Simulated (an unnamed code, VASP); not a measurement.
C: VASP beside the unnamed code

```
C
1.0
     2.21609   -3.79837    0.08840
     2.21609    3.79837    0.08840
    -0.21324    0.00000    1.26443
C
1
Direct
  0.50000 0.50000 0.50000
```

Alike in both runs: functional PBE; k mesh 14 × 14 × 42; occupations gaussian, width 0.1 eV; no spin polarisation.

The unnamed code relaxed the structure, and its values are those at the end. VASP's run is a single point on that final structure, the one shown.

|  | VASP | unnamed code |
| --- | --- | --- |
| version | VASP 6.6.1 | unnamed code |
| potentials or method | VASP PAW PBE potentials, release 64 (C) | scalar-relativistic, plane waves, PAW |
| plane-wave cutoff (eV) | 520 | 420 |
| valence electrons in the cell | 4 | 4 |

```tsv
	VASP	unnamed code	unnamed code less VASP
gap on the k mesh at the Fermi level (eV)	none	none	-
pressure (GPa)	-0.1	0.0	+0.10
```

A gap of «none» marks a metal or a gap that the smearing closes.
